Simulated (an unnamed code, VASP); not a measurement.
# SiC in VASP and in the unnamed code

```
CELL_PARAMETERS angstrom
3.09500 0.00000 0.00000
-1.54750 2.68035 0.00000
0.00000 0.00000 15.17000
ATOMIC_POSITIONS crystal
Si 0.66667 0.33333 0.45830
Si 0.33333 0.66667 0.95830
Si 0.66667 0.33333 0.79170
Si 0.33333 0.66667 0.29170
Si 0.00000 0.00000 0.62500
Si 0.00000 0.00000 0.12500
C 0.66667 0.33333 0.33330
C 0.33333 0.66667 0.83330
C 0.66667 0.33333 0.66670
C 0.33333 0.66667 0.16670
C 0.00000 0.00000 0.50000
C 0.00000 0.00000 0.00000
```

Alike in both runs: task single point; functional PBE; k mesh 10 × 10 × 2; occupations gaussian, width 0.011 eV; no spin polarisation.

```csv
,VASP,unnamed code
version,VASP 6.6.1,unnamed code
potentials or method,"VASP PAW PBE potentials, release 64 (Si, C)",unnamed-code PAW
plane-wave cutoff (eV),520,420
valence electrons in the cell,48,48
```

```tsv
	VASP	unnamed code	unnamed code less VASP
gap on the k mesh at the Fermi level (eV)	2.02	2.02	+0.002
least direct gap on the mesh (eV)	3.12	3.12	+0.002
pressure (GPa)	0.2	0.2	+0.05
traceless stress, the component that is largest in VASP (GPa)	0.51	0.51	-0.005
rms of the force components (eV/Å)	0.039	0.039	0.0000
```

Atom by atom the forces differ by 0.000 eV/Å (rms over components).

Run times:

- unnamed code: 2.2 s of wall time on 4 threads of an Intel Xeon at 2.7 GHz, started by `dft run input.yaml --threads 4 --pin off --max-ram 11264MiB --backend cpu --events-out ev --progress --plain --runs-dir out`.

Each run was timed once on a host shared with other jobs, which can slow it. A time includes anything else that the run computed. The unnamed code was a development build.
